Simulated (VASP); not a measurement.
# ZnSn2N3: single point with PBE

Crystal: ZnSn2N3.

```xyz
6
Lattice="3.3715 0.0000 0.0000 -1.6857 2.9198 0.0000 0.0000 0.0000 11.2660" Properties=species:S:1:pos:R:3 pbc="T T T"
Zn    0.0000    0.0000    0.0000
Sn    0.0000    0.0000    3.6316
Sn    0.0000    0.0000    7.6344
N     0.0000    1.9465    2.8635
N     1.6857    0.9733    8.4025
N     0.0000    0.0000    5.6330
```

The cell was generated, and may not be a known phase.

| Property | Result |
| --- | --- |
| Program | VASP 6.6.1 |
| Task | single point |
| Functional | PBE |
| Potentials or basis | VASP PAW PBE potentials, release 64 (Zn, Sn_d, N) |
| Cutoff | 600 eV |
| k mesh | 5 × 5 × 2 |
| Occupations | gaussian, width 0.2 eV |
| Spin | no spin polarisation |
| Dipole correction | no |
| Further INCAR settings | ALGO = Normal; EDIFF = 1e-06; NBANDS = 36 |

```json
{
  "Pressure": "0.2 GPa",
  "Largest force": "0.012 eV/Å",
  "Band gap on the k mesh": "zero (an odd number of electrons rules out a gap without spin polarisation)"
}
```

Forces in eV/Å, atoms in the order of the input:
```
Zn   0.000  0.000  0.000
Sn   0.000  0.000  0.008
Sn   0.000  0.000 -0.008
N    0.000  0.000 -0.012
N    0.000  0.000  0.012
N    0.000  0.000  0.000
```

Stress tensor (GPa, compression positive):
```
0.06 0.00 0.00
0.00 0.06 0.00
0.00 0.00 0.34
```

Levels at points of the mesh, in eV from the Fermi level:
| k point | band 23 | band 24 | band 25 | band 26 | band 27 | band 28 | band 29 | band 30 | band 31 | band 32 |
| --- | --- | --- | --- | --- | --- | --- | --- | --- | --- | --- |
| (0.00, 0.00, 0.00) | -1.74 | -1.67 | -1.67 | -1.59 | 0.25 | 0.25 | 0.55 | 0.85 | 4.02 | 5.28 |
| (0.00, 0.00, 0.50) | -1.74 | -1.67 | -1.67 | -0.70 | -0.36 | 0.25 | 0.25 | 1.26 | 3.92 | 5.37 |

Run time: 57 s on 1 thread of Intel Xeon 8481C (shared host), peak memory 0.27 GiB.

Caveat: the k points lie up to 0.43 Å⁻¹ apart, too coarse for converged energies and pressures of a metal; spin-orbit coupling is left out, which moves the levels of the heavy elements; an odd number of electrons without spin polarisation forces a metal; a magnetic or distorted state may lie lower.
